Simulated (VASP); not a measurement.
# SnPb3O4 (P4mm) in VASP: relaxation of cell and atoms with PBE

Aim: the relaxation of cell and atoms of SnPb3O4 with PBE.

Everything below comes from runs of VASP 6.6.1. Logs are shortened: lines on timing, memory, paths and dates and some standing lists are left out, and cuts for length are marked.

## 1. The cell of the first run

It takes space group P4mm (No. 99, tetragonal). The conventional cell has a = 5.578 Å, b = 5.578 Å, c = 5.055 Å, α = 90.00°, β = 90.00°, γ = 90.00°. Within 3.0 Å of Sn (site symmetry 4mm) lie 4 O at 2.30 Å. Within 3.0 Å of Pb (site symmetry 4mm) lie 4 O at 2.30 Å. Within 3.0 Å of Pb (site symmetry 2mm) lie 4 O at 2.30 Å. Within 3.0 Å of O (site symmetry m) lie 1 Sn at 2.30 Å and 3 Pb at 2.30 Å and 4 O at 2.79 Å.

## 2. Relaxation of cell and atoms, PBE

The input, INCAR:

```
SYSTEM = SnPb3O4
PREC = Accurate
ENCUT = 600
EDIFF = 1E-6
ISMEAR = 0
SIGMA = 0.1
LREAL = .False.
LASPH = .True.
NELM = 100
ALGO = Normal
ISIF = 3
LWAVE = .False.
LCHARG = .False.
GGA = PE
IBRION = 2
NSW = 90
EDIFFG = -0.04
```

The input, KPOINTS:

```
Automatic mesh
0
Gamma
  4 4 4
  0 0 0
```

The input, POSCAR:

```
SnPb3O4
1.0
    5.5784745600      0.0000000000      0.0000000000
    0.0000000000      5.5784745600      0.0000000000
    0.0000000000      0.0000000000      5.0546270200
Sn Pb O
1 3 4
Direct
    0.5000000000      0.5000000000      0.2353738500
    0.0000000000      0.0000000000      0.2353738500
    0.0000000000      0.5000000000      0.7646261500
    0.5000000000      0.0000000000      0.7646261500
    0.7500000000      0.7500000000      0.0000000000
    0.2500000000      0.2500000000      0.0000000000
    0.7500000000      0.2500000000      0.0000000000
    0.2500000000      0.7500000000      0.0000000000
```

Potentials or basis: VASP PAW PBE potentials, release 64 (Sn_d, Pb_d, O).

Started as:

```bash
> cat potpaw_PBE.64/Sn_d/POTCAR potpaw_PBE.64/Pb_d/POTCAR potpaw_PBE.64/O/POTCAR > POTCAR
> mpirun -np 1 vasp_std > vasp.out
```

OUTCAR:

```text
SYSTEM = SnPb3O4
   PREC = Accurate
   ENCUT = 600
   EDIFF = 1E-6
   ISMEAR = 0
   LREAL = .False.
   LASPH = .True.
   NELM = 100
   ISIF = 3
   GGA = PE
   IBRION = 2
   NSW = 90
   EDIFFG = -0.04

 ion  position               nearest neighbor table
   1  0.500  0.500  0.235-   5 2.30   6 2.30   7 2.30   8 2.30   3 3.67   4 3.67   4 3.67   3 3.67
                             4 3.86   3 3.86   3 3.86   4 3.86   2 3.94   2 3.94   2 3.94   2 3.94
   2  0.000  0.000  0.235-   5 2.30   6 2.30   7 2.30   8 2.30   3 3.67   4 3.67   3 3.67   4 3.67
                             3 3.86   3 3.86   4 3.86   4 3.86   1 3.94   1 3.94   1 3.94   1 3.94
   3  0.000  0.500  0.765-   5 2.30   6 2.30   7 2.30   8 2.30   1 3.67   2 3.67   2 3.67   1 3.67
                             1 3.86   2 3.86   2 3.86   1 3.86   4 3.94   4 3.94   4 3.94   4 3.94
   4  0.500  0.000  0.765-   5 2.30   6 2.30   7 2.30   8 2.30   1 3.67   2 3.67   1 3.67   2 3.67
                             1 3.86   1 3.86   2 3.86   2 3.86   3 3.94   3 3.94   3 3.94   3 3.94
   5  0.750  0.750  0.000-   1 2.30   2 2.30   3 2.30   4 2.30
   6  0.250  0.250  0.000-   1 2.30   2 2.30   3 2.30   4 2.30
   7  0.750  0.250  0.000-   1 2.30   2 2.30   3 2.30   4 2.30
   8  0.250  0.750  0.000-   1 2.30   2 2.30   3 2.30   4 2.30

  LATTYP: Found a simple tetragonal cell.
 ALAT       =     5.5784745600
 C/A-ratio  =     0.9060948411

  Lattice vectors:

 A1 = (   5.5784745600,   0.0000000000,   0.0000000000)
 A2 = (   0.0000000000,   5.5784745600,   0.0000000000)
 A3 = (   0.0000000000,   0.0000000000,   5.0546270200)

Analysis of symmetry for initial positions (statically):
=====================================================================
 Subroutine PRICEL returns:
 Original cell was already a primitive cell.

 Routine SETGRP: Setting up the symmetry group for a
 simple tetragonal supercell.

 Subroutine GETGRP returns: Found  8 space group operations
 (whereof  8 operations were pure point group operations)
 out of a pool of 16 trial point group operations.

The static configuration has the point symmetry C_4v.

Analysis of symmetry for dynamics (positions and initial velocities):
=====================================================================
 Subroutine PRICEL returns:
 Original cell was already a primitive cell.

 Routine SETGRP: Setting up the symmetry group for a
 simple tetragonal supercell.

 Subroutine GETGRP returns: Found  8 space group operations
 (whereof  8 operations were pure point group operations)
 out of a pool of 16 trial point group operations.

The dynamic configuration has the point symmetry C_4v.

 Subroutine INISYM returns: Found  8 space group operations
 (whereof  8 operations are pure point group operations),
 and found     1 'primitive' translations

----------------------------------------------------------------------------------------

                                     Primitive cell

  volume of cell :     157.2969

  direct lattice vectors                    reciprocal lattice vectors
     5.578474560  0.000000000  0.000000000     0.179260475  0.000000000  0.000000000
     0.000000000  5.578474560  0.000000000     0.000000000  0.179260475  0.000000000
     0.000000000  0.000000000  5.054627020     0.000000000  0.000000000  0.197838534

  length of vectors
     5.578474560  5.578474560  5.054627020     0.179260475  0.179260475  0.197838534

  position of ions in fractional coordinates (direct lattice)
     0.500000000  0.500000000  0.235373850
     0.000000000  0.000000000  0.235373850
     0.000000000  0.500000000  0.764626150
     0.500000000  0.000000000  0.764626150
     0.750000000  0.750000000  0.000000000
     0.250000000  0.250000000  0.000000000
     0.750000000  0.250000000  0.000000000
     0.250000000  0.750000000  0.000000000

  ion indices of the primitive-cell ions
   primitive index   ion index
                 1           1
                 2           2
                 3           3
                 4           4
                 5           5
                 6           6
                 7           7
                 8           8

----------------------------------------------------------------------------------------

 KPOINTS: Automatic mesh

Automatic generation of k-mesh.
 Grid dimensions read from file:
 generate k-points for:    4    4    4

 Generating k-lattice:

  Cartesian coordinates                     Fractional coordinates (reciprocal lattice)
     0.044815119  0.000000000  0.000000000     0.250000000  0.000000000  0.000000000
     0.000000000  0.044815119  0.000000000     0.000000000  0.250000000  0.000000000
     0.000000000  0.000000000  0.049459634     0.000000000  0.000000000  0.250000000

  Length of vectors
     0.044815119  0.044815119  0.049459634

  Shift w.r.t. Gamma in fractional coordinates (k-lattice)
     0.000000000  0.000000000  0.000000000

 Subroutine IBZKPT returns following result:
 ===========================================

 Found     18 irreducible k-points:

 Following reciprocal coordinates:
            Coordinates               Weight
  0.000000  0.000000  0.000000      1.000000
  0.250000  0.000000  0.000000      4.000000
  0.500000  0.000000  0.000000      2.000000
  0.250000  0.250000  0.000000      4.000000
  0.500000  0.250000  0.000000      4.000000
  0.500000  0.500000  0.000000      1.000000
[... 10 lines left out ...]
  0.500000  0.250000  0.500000      4.000000
  0.500000  0.500000  0.500000      1.000000
   k-points           NKPTS =     18   k-points in BZ     NKDIM =     18   number of bands    NBANDS=     48
   number of dos      NEDOS =    301   number of ions     NIONS =      8
   total plane-waves  NPLWV =  92160
   dimension x,y,z NGX =    48 NGY =   48 NGZ =   40
   dimension x,y,z NGXF=    96 NGYF=   96 NGZF=   80
   ions per type =               1   3   4
   NGX,Y,Z   is equivalent  to a cutoff of  14.30, 14.30, 13.16 a.u.
   NGXF,Y,Z  is equivalent  to a cutoff of  28.61, 28.61, 26.31 a.u.
 SYSTEM =  SnPb3O4
   PREC   = accura    normal or accurate (medium, high low for compatibility)
   ISTART =      0    job   : 0-new  1-cont  2-samecut
   ICHARG =      2    charge: 1-file 2-atom 10-const
   ISPIN  =      1    spin polarized calculation?
   LNONCOLLINEAR =      F non collinear calculations
   LSORBIT =      F    spin-orbit coupling
   LASPH  =      T    aspherical Exc in radial PAW
   ENCUT  =  600.0 eV  44.10 Ry    6.64 a.u.  11.14 11.14 10.10*2*pi/ulx,y,z
   NELM   =    100;   NELMIN=  2; NELMDL= -5     # of ELM steps
   EDIFF  = 0.1E-05   stopping-criterion for ELM
   LREAL  =      F    real-space projection
   EDIFFG = -.4E-01   stopping-criterion for IOM
   NSW    =     90    number of steps for IOM
   IBRION =      2    ionic relax: 0-MD 1-quasi-New 2-CG
   NFREE  =      1    steps in history (QN), initial steepest desc. (CG)
   ISIF   =      3    stress and relaxation
   ISYM   =      2    0-nonsym 1-usesym 2-fastsym
   POTIM  = 0.5000    time-step for ionic-motion
   TEBEG  =    0.0;   TEEND  =   0.0 temperature during run
   PSTRESS=    0.0 pullay stress
   NELECT =      80.0000    total number of electrons
   NUPDOWN=      -1.0000    fix difference up-down
   EMIN   =  10.00;   EMAX   =-10.00  energy-range for DOS
   EFERMI =   0.00;   METHOD = LEGACY
   ISMEAR =     0;   SIGMA  =   0.10  broadening in eV -4-tet -1-fermi 0-gaus
   EFERMI_NEDOS =   21; number of points for ismear=-14 and -15
   IALGO  =     38    algorithm
   IMIX   =      4    mixing-type and parameters
     AMIX     =   0.40;   BMIX     =  1.00
     AMIX_MAG =   1.60;   BMIX_MAG =  1.00
  volume/ion in A,a.u.               =      19.66       132.69
  Fermi-wavevector in a.u.,A,eV,Ry     =   1.306767  2.469432 23.233852  1.707640
  Thomas-Fermi vector in A             =   2.437547
   LORBIT       =      0    0 simple, 1 ext, 2 COOP (PROOUT), +10 PAW based schemes
   GGA     = PE    functional components
   LHFCALC =     F    Hartree Fock is set to
   AEXX    =    0.0000 exact exchange contribution
   IVDW    =     0    specifies the selected vdW correction
   LEPSILON=     F    determine dielectric tensor
   LRPA    =     F    only Hartree local field effects (RPA)
 conjugate gradient relaxation of ions
 non-spin polarized calculation
 Gauss-broadening in eV      SIGMA  =   0.10
  energy-cutoff  :      600.00
  volume of cell :      157.30
 maximum number of plane-waves:      5304
 NGX is ok and might be reduce to    48

--------------------------------------- Ionic step        1  -------------------------------------------

 number of electron      80.0000000 magnetization

 Free energy of the ion-electron system (eV)
  ---------------------------------------------------
  ext. energy  EPLUGINS =         0.00000000
  ---------------------------------------------------
  free energy    TOTEN  =       -43.42881089 eV

  energy without entropy =      -43.42881089  energy(sigma->0) =      -43.42881089

------------------------ aborting loop because EDIFF is reached ----------------------------------------

  FORCE on cell =-STRESS in cart. coord.  units (eV):
  Direction    XX          YY          ZZ          XY          YZ          ZX
  --------------------------------------------------------------------------------------
  -------------------------------------------------------------------------------------
  Total        3.5440285      3.5440285      2.4809004      0.0000000      0.0000000      0.0000000
  in kB       36.0983841     36.0983841     25.2696882      0.0000000      0.0000000      0.0000000
  external PRESSURE =      32.4888188 kB  Pullay stress =       0.0000000 kB
[... 107 lines left out ...]
  FREE ENERGIE OF THE ION-ELECTRON SYSTEM (eV)
  ---------------------------------------------------
  free  energy   TOTEN  =       -43.6137301001 eV

  energy  without entropy=      -43.6137301001  energy(sigma->0) =      -43.61373010

[... ionic steps 4 to 16 ...]

--------------------------------------- Ionic step       17  -------------------------------------------

 number of electron      80.0000006 magnetization

------------------------ aborting loop because EDIFF is reached ----------------------------------------

  FORCE on cell =-STRESS in cart. coord.  units (eV):
  Direction    XX          YY          ZZ          XY          YZ          ZX
  --------------------------------------------------------------------------------------
  -------------------------------------------------------------------------------------
  Total        0.1744905      0.1744905      0.1892367      0.0000000      0.0000000      0.0000000
  in kB        1.6245293      1.6245293      1.7618192      0.0000000      0.0000000      0.0000000
  external PRESSURE =       1.6702926 kB  Pullay stress =       0.0000000 kB
[... 69 lines left out ...]
  energy  without entropy=      -43.6977091984  energy(sigma->0) =      -43.69770920

--------------------------------------- Ionic step       19  -------------------------------------------

 number of electron      80.0000006 magnetization

 Free energy of the ion-electron system (eV)
  ---------------------------------------------------
  ext. energy  EPLUGINS =         0.00000000
  ---------------------------------------------------
  free energy    TOTEN  =       -43.69810633 eV

  energy without entropy =      -43.69810633  energy(sigma->0) =      -43.69810633

 E-fermi :   5.0022     XC(G=0):  -9.3031

 val. band max:        4.5850261970   @ k =   0.0000   0.0000   0.0000
 cond. band min:       5.8437537266   @ k =   0.0000   0.0000   0.0000
 fundamental gap:      1.2587275296
 Fermi energy:         5.0021529983

 k-point     1 :       0.0000    0.0000    0.0000
  band No.  band energies     occupation
      1     -16.1103      2.00000
      2     -16.0496      2.00000
      3     -16.0496      2.00000
      4     -15.9635      2.00000
      5     -15.9437      2.00000
      6     -13.9176      2.00000
[... 942 lines left out ...]
  FREE ENERGIE OF THE ION-ELECTRON SYSTEM (eV)
  ---------------------------------------------------
  free  energy   TOTEN  =       -43.6981063264 eV

  energy  without entropy=      -43.6981063264  energy(sigma->0) =      -43.69810633

 reached required accuracy - stopping structural energy minimisation
```

Wall time 15 min (1 thread of Intel Xeon 6975P-C (Granite Rapids), shared host); peak memory 0.4 GiB.

Results:

```yaml
Free_energy: -43.6981 eV
Relaxed_volume: 21.57 Å³/atom
Relaxed_cell: a = 5.657 Å, b = 5.657 Å, c = 5.392 Å, α = 90.00°, β = 90.00°, γ = 90.00°
Space_group_after_relaxing_to_0.1_Å: P4mm (No. 99)
Energy_gained_by_relaxing: 33.7 meV/atom
Ionic_steps: 19
Pressure_after_relaxing: 0.0 GPa
Largest_force_after_relaxing: 0.018 eV/Å
Band_gap_on_the_k_mesh: 1.26 eV
```

Forces in eV/Å, atoms in the order of the input:
```
Sn   0.000  0.000 -0.006
Pb   0.000  0.000 -0.010
Pb   0.000  0.000  0.008
Pb   0.000  0.000  0.008
O   -0.012 -0.012  0.000
O    0.012  0.012  0.000
O   -0.012  0.012  0.000
O    0.012 -0.012  0.000
```

The path:
```csv
step,energy change (eV),largest force (eV/Å),pressure (GPa),volume (Å³)
1,0.0000,1.2685,3.25,157.30
2,-0.1773,1.0491,-2.06,166.55
3,-0.1849,1.0951,-1.26,164.90
4,-0.2401,0.1120,0.33,163.61
5,-0.2405,0.1324,0.20,163.71
6,-0.2447,0.0889,0.25,164.25
7,-0.2513,0.0785,0.39,165.89
8,-0.2545,0.0742,0.12,166.80
9,-0.2572,0.0803,-0.26,168.24
10,-0.2553,0.2424,-0.97,171.12
11,-0.2577,0.1188,-0.45,169.06
12,-0.2598,0.1240,-0.42,169.43
13,-0.2646,0.1411,-0.30,170.53
14,-0.2670,0.1736,-0.03,172.70
15,-0.2673,0.1658,-0.10,172.18
16,-0.2685,0.0890,0.04,172.13
17,-0.2689,0.0667,0.17,172.09
18,-0.2689,0.0649,0.19,172.08
19,-0.2693,0.0177,0.02,172.52
```

Final structure:
```
Sn Pb O
1.0
     5.65677    0.00000    0.00000
     0.00000    5.65677    0.00000
     0.00000    0.00000    5.39150
Sn Pb O
1 3 4
Direct
  0.50000 0.50000 0.20213
  0.00000 0.00000 0.22824
  0.00000 0.50000 0.77446
  0.50000 0.00000 0.77446
  0.74547 0.74547 0.00518
  0.25453 0.25453 0.00518
  0.74547 0.25453 0.00518
  0.25453 0.74547 0.00518
```

Levels at points of the mesh, in eV from the valence-band top:
| k point | band 36 | band 37 | band 38 | band 39 | band 40 | band 41 | band 42 | band 43 | band 44 | band 45 |
| --- | --- | --- | --- | --- | --- | --- | --- | --- | --- | --- |
| (0.00, 0.00, 0.00) | -1.93 | -1.68 | -1.41 | -1.24 | 0.00 | 1.26 | 1.26 | 1.80 | 4.38 | 4.77 |
| (0.50, 0.00, 0.00) | -2.86 | -1.56 | -1.55 | -0.95 | -0.30 | 2.84 | 2.88 | 3.08 | 3.18 | 4.28 |
| (0.50, 0.50, 0.00) | -3.01 | -1.88 | -1.88 | -1.88 | -1.30 | 2.57 | 2.93 | 2.93 | 3.38 | 5.34 |
| (0.00, 0.00, 0.50) | -1.95 | -1.95 | -1.41 | -1.24 | -1.04 | 1.70 | 3.19 | 3.19 | 3.86 | 3.86 |
| (0.50, 0.00, 0.50) | -1.87 | -1.55 | -1.54 | -1.46 | -0.80 | 2.18 | 2.30 | 3.22 | 3.43 | 3.70 |
| (0.50, 0.50, 0.50) | -2.99 | -1.41 | -1.41 | -1.38 | -0.59 | 2.30 | 2.64 | 2.64 | 2.82 | 5.92 |

Caveat: spin-orbit coupling is left out, which moves the levels of the heavy elements.
